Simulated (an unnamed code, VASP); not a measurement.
## Two plane-wave programs on Al3Ni2

```
Al Ni
1.0
     4.00314    0.00000    0.00000
    -2.00157    3.46682    0.00000
     0.14578    0.00000    4.85946
Al Ni
3 2
Direct
  0.00000 0.00000 0.00000
  0.33441 0.66694 0.64779
  0.66559 0.33306 0.35221
  0.33181 0.66673 0.14555
  0.66819 0.33327 0.85445
```

Change from the starting cell: shear of c along a, cell held, atoms relaxed: +3.0 %.

Alike in both runs: functional PBEsol; k mesh 12 × 12 × 8; occupations gaussian, width 0.1 eV; no spin polarisation.

The unnamed code relaxed the structure, and its values are those at the end. VASP's run is a single point on that final structure, the one shown.

|  | VASP | unnamed code |
| --- | --- | --- |
| version | VASP 6.6.1 | unnamed code |
| potentials or method | VASP PAW PBE potentials, release 64 (Al, Ni) | scalar-relativistic, plane waves, PAW |
| plane-wave cutoff (eV) | 520 | 420 |
| valence electrons in the cell | 29 | 45 |

The unnamed code gave:

```
gap on the k mesh at the Fermi level (eV) : none
pressure (GPa)                            : 0.1
rms of the force components (eV/Å)        : 0.000
```

Q: Estimate VASP's values.

A: gap on the k mesh at the Fermi level (eV): none; pressure (GPa): 0.3; rms of the force components (eV/Å): 0.005.

VASP's potentials were made for PBE, not for PBEsol. A gap of «none» marks a metal or a gap that the smearing closes. VASP's potentials hold 29 valence electrons a cell and the unnamed code's 45, so a difference there can come from the potentials and not from the codes. The unnamed code's warnings: stress scf threshold loose.

Time and hardware:

- unnamed code: 146 s of wall time on 1 thread of an Intel Xeon Platinum 8259CL (Skylake/Cascade Lake), started by `dft run input.yaml --threads 1 --pin off --max-ram 2560MiB --backend cpu --events-out ev --progress --plain --runs-dir out`.

Each run was timed once on a shared host, so it is rough. The unnamed code's time covers its whole relaxation, of 3 steps. The unnamed code was a development build.
